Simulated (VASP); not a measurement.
# AlGa15O24 (P1) in VASP: a series of runs

AlGa15O24 is run at these levels: PBEsol; tasks: single point.

All numbers are computed with VASP 6.6.1; they aren't measurements. Logs are shortened: lines on timing, memory, paths and dates and some standing lists are left out, and cuts for length are marked.

### 1 The cell of the first run

The typed cell holds 120 atoms: a = 12.250 Å, b = 9.119 Å, c = 11.600 Å, α = 90.00°, β = 103.74°, γ = 90.00°.

### 2 Single point, PBEsol

Input file INCAR:

```
SYSTEM = AlGa15O24
PREC = Accurate
ENCUT = 700
EDIFF = 1E-6
ISMEAR = -1
SIGMA = 0.05
LREAL = Auto
LASPH = .TRUE.
NELM = 120
ALGO = Normal
ISIF = 2
LWAVE = .FALSE.
LCHARG = .FALSE.
GGA = PS
NBANDS = 579
ISYM = -1
GGA_COMPAT = .FALSE.
KPAR = 1
```

Input file KPOINTS:

```
explicit points
1
Reciprocal
  0.25000000   0.25000000   0.25000000 1
```

Input file POSCAR:

```
AlGa15O24
1.0
   12.2495770000      0.0000000000     -0.0009710000
    0.0000000000      9.1187100000      0.0000000000
   -2.7544470000      0.0000000000     11.2681410000
Ga Al O
45 3 72
Direct
    0.4067590000      0.1663430000      0.1016070000
    0.4086460000      0.5028450000      0.1021780000
    0.4086780000      0.5035720000      0.6011250000
    0.4116620000      0.8303040000      0.1036350000
    0.4084240000      0.8282510000      0.5991300000
    0.1577430000      0.1654070000      0.1594610000
[... 112 lines left out ...]
    0.9958920000      0.8353310000      0.1292390000
    0.9989370000      0.8326050000      0.6285920000
```

Potentials or basis: VASP PAW PBE potentials, release 64 (Ga_d, Al, O).

Run with:

```console
> cat potpaw_PBE.64/Ga_d/POTCAR potpaw_PBE.64/Al/POTCAR potpaw_PBE.64/O/POTCAR > POTCAR
> mpirun -np 4 vasp_std > vasp.out
```

OUTCAR:

```text
SYSTEM = AlGa15O24
   PREC = Accurate
   ENCUT = 700
   EDIFF = 1E-6
   ISMEAR = -1
   LREAL = Auto
   LASPH = .TRUE.
   NELM = 120
   ISIF = 2
   GGA = PS
   ISYM = -1

 ion  position               nearest neighbor table
   1  0.407  0.166  0.102-  50 1.80  91 1.85  93 1.85  55 1.86
   2  0.409  0.503  0.102-  95 1.77  52 1.83  93 1.85  57 1.86
   3  0.409  0.504  0.601-  51 1.79  96 1.82  58 1.86  94 1.87  46 3.06
   4  0.412  0.830  0.104-  95 1.81  91 1.85  54 1.87  59 1.89
   5  0.408  0.828  0.599-  53 1.80  96 1.80  60 1.91  92 1.92  46 3.09
   6  0.158  0.165  0.159-  69 1.93 115 1.95  67 1.96  55 2.05  81 2.06  79 2.06
   7  0.157  0.163  0.655- 116 1.92  68 1.92  70 1.95  56 2.02  80 2.06  82 2.14
   8  0.163  0.498  0.158-  69 1.90  57 1.96  71 1.97 117 1.99  81 2.06  83 2.09
   9  0.159  0.499  0.658-  70 1.93 118 1.97  72 1.97  58 2.01  82 2.07  84 2.08
  10  0.160  0.838  0.160-  67 1.94 119 1.95  59 1.99  79 2.01  71 2.01  83 2.07
  11  0.161  0.830  0.661- 120 1.93  72 1.96  60 1.96  68 1.98  84 1.99  80 2.07
  12  0.089  0.000  0.397-  65 1.79  68 1.82  61 1.83  79 1.86
  13  0.089  0.003  0.897-  62 1.81  67 1.82  80 1.85  66 1.87
  14  0.089  0.335  0.397-  61 1.81  63 1.82  70 1.86  81 1.87
  15  0.089  0.334  0.895-  62 1.82  82 1.82  64 1.83  69 1.91
  16  0.088  0.664  0.395-  63 1.81  83 1.86  72 1.86  65 1.87
  17  0.092  0.667  0.898-  71 1.79  66 1.83  64 1.84  84 1.89
[... 15 lines left out ...]
  33  0.343  0.338  0.845-  52 1.90 100 1.93  50 1.99  82 2.04  58 2.08  56 2.08
  34  0.340  0.668  0.342- 101 1.94  53 1.95  51 1.98  83 2.02  59 2.06  57 2.08
  35  0.341  0.668  0.845-  54 1.90 102 1.94  52 1.97  84 2.01  60 2.07  58 2.10
  36  0.589  0.163  0.398-  97 1.82 104 1.84  99 1.87 109 1.88  47 3.08
  37  0.590  0.169  0.897- 103 1.81  98 1.84 100 1.85 110 1.86
  38  0.590  0.499  0.902- 105 1.79 100 1.80 102 1.84 112 1.89
  39  0.589  0.832  0.398- 108 1.81 101 1.83  97 1.83 113 1.91  47 3.02
  40  0.590  0.837  0.897-  98 1.80 107 1.83 102 1.85 114 1.87
  41  0.844  0.168  0.844-  62 1.92  76 1.95  74 1.98 110 2.04  88 2.07  86 2.11
  42  0.842  0.500  0.344-  77 1.88  63 1.92  75 1.93 111 2.05  89 2.07  87 2.08  48 3.03
  43  0.839  0.498  0.843-  76 1.90  78 1.96  64 1.97 112 2.00  88 2.07  90 2.11
  44  0.842  0.834  0.344-  73 1.92  77 1.93  65 1.94 113 2.02  85 2.09  89 2.10  48 3.04
  45  0.841  0.834  0.843-  66 1.93  78 1.94  74 1.95 114 2.02  86 2.08  90 2.10
  46  0.409  0.167  0.604-  92 1.83  49 1.84  94 1.84  56 1.87   3 3.06   5 3.09
  47  0.591  0.501  0.398-  99 1.83 101 1.83 106 1.84 111 1.88  39 3.02  36 3.08
  48  0.840  0.168  0.339-  75 1.96  61 1.97 109 1.99  73 1.99  87 2.01  85 2.07  26 3.03  42 3.03
                            44 3.04  24 3.07
  49  0.336  0.167  0.446-  46 1.84  30 1.95  32 1.97
  50  0.335  0.164  0.947-   1 1.80  31 1.92  33 1.99
  51  0.336  0.498  0.447-   3 1.79  32 1.91  34 1.98
  52  0.332  0.498  0.946-   2 1.83  33 1.90  35 1.97
  53  0.335  0.835  0.446-   5 1.80  30 1.93  34 1.95
  54  0.334  0.833  0.944-   4 1.87  35 1.90  31 1.94
  55  0.329  0.169  0.221-   1 1.86   6 2.05  30 2.07  32 2.07
  56  0.326  0.172  0.719-  46 1.87   7 2.02  33 2.08  31 2.10
  57  0.327  0.501  0.218-   2 1.86   8 1.96  32 2.06  34 2.08
  58  0.327  0.502  0.718-   3 1.86   9 2.01  33 2.08  35 2.10
  59  0.326  0.834  0.219-   4 1.89  10 1.99  30 2.06  34 2.06
  60  0.325  0.831  0.718-   5 1.91  11 1.96  35 2.07  31 2.09
  61  0.005  0.169  0.372-  14 1.81  12 1.83  48 1.97
  62  0.005  0.168  0.871-  13 1.81  15 1.82  41 1.92
  63  0.003  0.500  0.372-  16 1.81  14 1.82  42 1.92
  64  0.004  0.502  0.871-  15 1.83  17 1.84  43 1.97
  65  0.005  0.837  0.375-  12 1.79  16 1.87  44 1.94
[... 41 lines left out ...]
 107  0.664  0.833  0.054-  40 1.83  28 1.94  24 1.96
 108  0.665  0.830  0.552-  39 1.81  29 1.94  25 1.98
 109  0.673  0.165  0.282-  36 1.88  48 1.99  26 2.04  24 2.06
 110  0.674  0.170  0.783-  37 1.86  41 2.04  27 2.08  25 2.10
 111  0.671  0.500  0.279-  47 1.88  42 2.05  28 2.05  26 2.06
 112  0.671  0.500  0.782-  38 1.89  43 2.00  29 2.08  27 2.08
 113  0.674  0.834  0.280-  39 1.91  44 2.02  28 2.06  24 2.08
 114  0.673  0.834  0.781-  40 1.87  45 2.02  29 2.08  25 2.11
 115  0.994  0.166  0.127-  18 1.78  20 1.84   6 1.95
 116  0.997  0.166  0.628-  21 1.83  19 1.84   7 1.92
 117  0.996  0.503  0.126-  22 1.84  20 1.85   8 1.99
 118  0.994  0.497  0.627-  21 1.83  23 1.86   9 1.97
 119  0.996  0.835  0.129-  18 1.82  22 1.84  10 1.95
 120  0.999  0.833  0.629-  23 1.84  19 1.84  11 1.93

IMPORTANT INFORMATION: All symmetrisations will be switched off!
NOSYMM: (Re-)initialisation of all symmetry stuff for point group C_1.

----------------------------------------------------------------------------------------

                                     Primitive cell

  volume of cell :    1258.6308

  direct lattice vectors                    reciprocal lattice vectors
    12.249577000  0.000000000 -0.000971000     0.081637054  0.000000000  0.019955815
     0.000000000  9.118710000  0.000000000     0.000000000  0.109664635  0.000000000
    -2.754447000  0.000000000 11.268141000     0.000007035  0.000000000  0.088747503

  length of vectors
    12.249577038  9.118710000 11.599912925     0.084040723  0.109664635  0.088747503

  position of ions in fractional coordinates (direct lattice)
     0.406759000  0.166343000  0.101607000
     0.408646000  0.502845000  0.102178000
     0.408678000  0.503572000  0.601125000
     0.411662000  0.830304000  0.103635000
     0.408424000  0.828251000  0.599130000
     0.157743000  0.165407000  0.159461000
[... 112 lines left out ...]
     0.995892000  0.835331000  0.129239000
     0.998937000  0.832605000  0.628592000

  ion indices of the primitive-cell ions
   primitive index   ion index
                 1           1
                 2           2
                 3           3
                 4           4
                 5           5
                 6           6
[... 112 lines left out ...]
               119         119
               120         120

----------------------------------------------------------------------------------------

 KPOINTS: explicit points

Read explicit list of k-points.

 Found      1 k-points:

 Following reciprocal coordinates:
            Coordinates               Weight
  0.250000  0.250000  0.250000      1.000000
   k-points           NKPTS =      1   k-points in BZ     NKDIM =      1   number of bands    NBANDS=    580
   number of dos      NEDOS =    301   number of ions     NIONS =    120
   total plane-waves  NPLWV = 864000
   dimension x,y,z NGX =   108 NGY =   80 NGZ =  100
   dimension x,y,z NGXF=   216 NGYF=  160 NGZF=  200
   ions per type =              45   3  72
   NGX,Y,Z   is equivalent  to a cutoff of  14.66, 14.59, 14.33 a.u.
   NGXF,Y,Z  is equivalent  to a cutoff of  29.31, 29.17, 28.66 a.u.
 SYSTEM =  AlGa15O24
   PREC   = accura    normal or accurate (medium, high low for compatibility)
   ISTART =      0    job   : 0-new  1-cont  2-samecut
   ICHARG =      2    charge: 1-file 2-atom 10-const
   ISPIN  =      1    spin polarized calculation?
   LNONCOLLINEAR =      F non collinear calculations
   LSORBIT =      F    spin-orbit coupling
   LASPH  =      T    aspherical Exc in radial PAW
   ENCUT  =  700.0 eV  51.45 Ry    7.17 a.u.  26.43 19.67 25.02*2*pi/ulx,y,z
   NELM   =    120;   NELMIN=  2; NELMDL= -5     # of ELM steps
   EDIFF  = 0.1E-05   stopping-criterion for ELM
   LREAL  =      T    real-space projection
   EDIFFG = 0.1E-04   stopping-criterion for IOM
   NSW    =      0    number of steps for IOM
   IBRION =     -1    ionic relax: 0-MD 1-quasi-New 2-CG
   NFREE  =      0    steps in history (QN), initial steepest desc. (CG)
   ISIF   =      2    stress and relaxation
   ISYM   =     -1    0-nonsym 1-usesym 2-fastsym
   POTIM  = 0.5000    time-step for ionic-motion
   TEBEG  =    0.0;   TEEND  =   0.0 temperature during run
   PSTRESS=    0.0 pullay stress
   NELECT =    1026.0000    total number of electrons
   NUPDOWN=      -1.0000    fix difference up-down
   EMIN   =  10.00;   EMAX   =-10.00  energy-range for DOS
   EFERMI =   0.00;   METHOD = LEGACY
   ISMEAR =    -1;   SIGMA  =   0.05  broadening in eV -4-tet -1-fermi 0-gaus
   EFERMI_NEDOS =   21; number of points for ismear=-14 and -15
   IALGO  =     38    algorithm
   IMIX   =      4    mixing-type and parameters
     AMIX     =   0.40;   BMIX     =  1.00
     AMIX_MAG =   1.60;   BMIX_MAG =  1.00
  volume/ion in A,a.u.               =      10.49        70.78
  Fermi-wavevector in a.u.,A,eV,Ry     =   1.529295  2.889948 31.820518  2.338742
  Thomas-Fermi vector in A             =   2.636935
   LORBIT       =      0    0 simple, 1 ext, 2 COOP (PROOUT), +10 PAW based schemes
   GGA     = PS    functional components
   LHFCALC =     F    Hartree Fock is set to
   AEXX    =    0.0000 exact exchange contribution
   IVDW    =     0    specifies the selected vdW correction
   LEPSILON=     F    determine dielectric tensor
   LRPA    =     F    only Hartree local field effects (RPA)
 non-spin polarized calculation
  energy-cutoff  :      700.00
  volume of cell :     1258.63
 maximum number of plane-waves:     52938
 NGX is ok and might be reduce to   108

 number of electron    1026.0000009 magnetization

 Free energy of the ion-electron system (eV)
  ---------------------------------------------------
  ext. energy  EPLUGINS =         0.00000000
  ---------------------------------------------------
  free energy    TOTEN  =      -776.11913646 eV

  energy without entropy =     -776.11913646  energy(sigma->0) =     -776.11913646

 E-fermi :   5.0659     XC(G=0): -11.8288

 val. band max:        3.7921559802   @ k =   0.2500   0.2500   0.2500
 cond. band min:       7.0097983490   @ k =   0.2500   0.2500   0.2500
 fundamental gap:      3.2176423688
 Fermi energy:         5.0658594735

 k-point     1 :       0.2500    0.2500    0.2500
  band No.  band energies     occupation
      1     -15.0648      2.00000
      2     -14.8950      2.00000
      3     -14.8625      2.00000
      4     -14.7253      2.00000
      5     -14.6499      2.00000
      6     -14.5655      2.00000
[... 517 lines left out ...]
    524       9.4311      0.00000
    525       9.5216      0.00000
 [bands above 525 left out]

------------------------ aborting loop because EDIFF is reached ----------------------------------------

  FORCE on cell =-STRESS in cart. coord.  units (eV):
  Direction    XX          YY          ZZ          XY          YZ          ZX
  --------------------------------------------------------------------------------------
  -------------------------------------------------------------------------------------
  Total        2.3023690      5.9963854      5.0261833      1.0757269      1.5999108      2.0647016
  in kB        2.9308066      7.6331143      6.3980931      1.3693494      2.0366106      2.6282672
  external PRESSURE =       5.6540047 kB  Pullay stress =       0.0000000 kB

 VOLUME and BASIS-vectors are now :
 -----------------------------------------------------------------------------
  energy-cutoff  :      700.00
  volume of cell :     1258.63
      direct lattice vectors                 reciprocal lattice vectors
    12.249577000  0.000000000 -0.000971000     0.081637054  0.000000000  0.019955815
     0.000000000  9.118710000  0.000000000     0.000000000  0.109664635  0.000000000
    -2.754447000  0.000000000 11.268141000     0.000007035  0.000000000  0.088747503

 POSITION                                       TOTAL-FORCE (eV/Angst)
 -----------------------------------------------------------------------------------
      4.70275      1.51683      1.14453         0.404819      0.108696      0.372748
      4.72430      4.58530      1.15096        -0.210481     -1.459818     -0.143629
      3.35037      4.59193      6.77316         0.144953     -0.966177      0.898478
      4.75723      7.57130      1.16737        -0.301971      0.869227     -0.398472
      3.35275      7.55258      6.75068        -0.001850      1.490117      1.040885
      1.49306      1.50830      1.79668         0.207261      0.271678     -0.161753
[... 112 lines left out ...]
     11.84327      7.61714      1.45532         0.366660     -0.165545      0.162043
     10.50513      7.59228      7.08209        -0.391766      0.002111     -0.129713
 -----------------------------------------------------------------------------------
    total drift:                               -0.021943     -0.064354     -0.029410

  FREE ENERGIE OF THE ION-ELECTRON SYSTEM (eV)
  ---------------------------------------------------
  free  energy   TOTEN  =      -776.1191364602 eV

  energy  without entropy=     -776.1191364602  energy(sigma->0) =     -776.11913646
```

Run time: 15 min. Hardware: 4 MPI ranks of Intel Xeon 6975P-C (Granite Rapids), shared host; peak memory 0.76 GiB.

Results:

```
Free energy            : -776.1191 eV
Pressure               : 0.6 GPa
Largest force          : 1.818 eV/Å
Band gap on the k mesh : 3.22 eV
```

Forces on the atoms (eV/Å):
```
Ga   0.405  0.109  0.373
Ga  -0.210 -1.460 -0.144
Ga   0.145 -0.966  0.898
Ga  -0.302  0.869 -0.398
Ga  -0.002  1.490  1.041
Ga   0.207  0.272 -0.162
Ga   0.228  0.384  0.156
Ga  -0.966  0.451 -0.397
Ga  -0.239  0.170 -0.165
Ga  -0.360 -0.776 -0.773
Ga  -0.194  0.249 -0.692
Ga   0.253  0.420  0.287
Ga  -0.047 -0.897  0.007
Ga   0.555 -0.038  0.545
Ga   0.138  0.503  1.127
Ga   0.047  0.846  0.626
Ga  -0.191 -0.096 -0.633
Ga  -0.734 -0.743 -0.356
Ga   0.312 -0.005 -0.124
Ga   0.179  0.461 -0.187
Ga   0.346  0.319  0.076
Ga  -0.012 -0.245  0.808
Ga   0.254 -0.553 -0.161
Ga  -0.288 -0.418 -0.375
Ga  -0.120 -0.656  0.536
Ga  -0.633  0.574 -0.566
Ga  -0.477 -0.166  0.440
Ga   0.640 -0.012  0.029
Ga   0.281  0.054  0.350
Ga   0.167  0.571  0.255
Ga   0.228  0.101 -0.085
Ga  -0.369 -0.883  0.028
Ga  -0.249 -0.722 -0.418
Ga  -0.116 -0.152  0.125
Ga   0.215 -0.357 -0.361
Ga  -0.102  0.625 -0.164
Ga  -0.102  0.045 -0.307
Ga   0.323  0.619 -0.785
Ga   0.468  0.202 -0.574
Ga   0.222 -0.700 -0.050
Ga  -0.632 -0.293 -0.015
Ga  -0.206 -0.096 -0.486
Ga   0.375  0.589 -0.081
Ga  -0.077 -0.259 -0.374
Ga  -0.084 -0.107  0.024
Al   0.293  0.193 -0.111
Al   0.042 -0.263 -0.140
Al   0.164 -0.154  0.577
O    0.335  0.040  1.108
O   -0.131  0.414 -0.593
O   -0.234  0.542 -0.936
O   -0.031  0.479 -0.061
O   -0.160 -0.257 -0.577
O    0.043  0.155  0.633
O   -0.423 -0.231 -0.074
O    0.866 -0.459 -0.706
O   -0.017  0.192  0.432
O   -0.132 -0.011  0.266
O    0.319 -0.092 -0.102
O    0.750  0.366 -0.199
O   -1.539 -0.408 -0.417
O   -0.500  0.028 -0.043
O   -0.006 -0.161 -0.135
O   -0.215 -0.141 -0.043
O   -0.409 -0.999 -0.338
O    0.127  0.612  0.064
O    0.076  0.110  0.524
O    0.372  0.003  0.433
O    0.000 -0.237 -1.251
O   -0.032 -0.105 -0.475
O    0.343  0.244  1.201
O   -0.169 -0.265 -0.217
O    0.250  1.045 -0.646
O   -0.001  0.314 -0.615
O   -0.137 -1.011 -0.962
O    0.053 -0.419  0.350
O   -0.305  0.580  0.918
O   -0.254 -0.020 -0.819
O    0.216  0.281 -0.110
O    0.418 -0.011 -0.061
O    0.172  0.069  0.338
O    0.608 -0.045 -0.460
O    0.462 -0.056 -0.026
O   -0.268 -0.374  0.464
O    0.350  0.814  0.749
O   -0.315  0.065  0.347
O    0.157 -0.615  0.300
O   -0.449 -0.071  0.186
O    0.196  0.148 -0.165
O   -0.370  0.039  0.350
O   -0.102 -0.312  0.073
O   -1.354  0.268 -0.211
O    0.103 -0.004  0.065
O   -0.707 -0.915 -0.416
O    0.715  0.908  0.319
O    0.397 -0.129  0.024
O   -0.064 -0.134 -0.021
O   -0.636  0.514 -0.276
O    1.112  0.665  0.389
O   -0.429 -0.719  0.069
O    0.598 -1.155  0.138
O   -0.192  0.135 -0.039
O    0.127 -0.115  0.727
O    0.228  0.460 -0.471
O    0.179 -0.212  0.811
O   -0.520  0.263 -1.595
O   -0.043  0.110  0.233
O    0.073  0.215  0.444
O    0.642  0.110  0.368
O    0.382 -0.173 -0.221
O   -0.841 -0.076  1.258
O    0.252  0.104 -0.118
O   -0.570 -0.099  0.366
O    0.216  0.071 -0.204
O    0.561  0.809  0.234
O   -0.193 -0.207 -0.007
O    0.006 -0.351  0.162
O    0.294  0.480  0.011
O    0.367 -0.166  0.162
O   -0.392  0.002 -0.130
```

Caveat: the PAW data sets were made with another functional, which shifts forces and pressure a little; a shifted mesh leaves out Γ, where band edges can lie.

(Continued in part 2 of 2.)
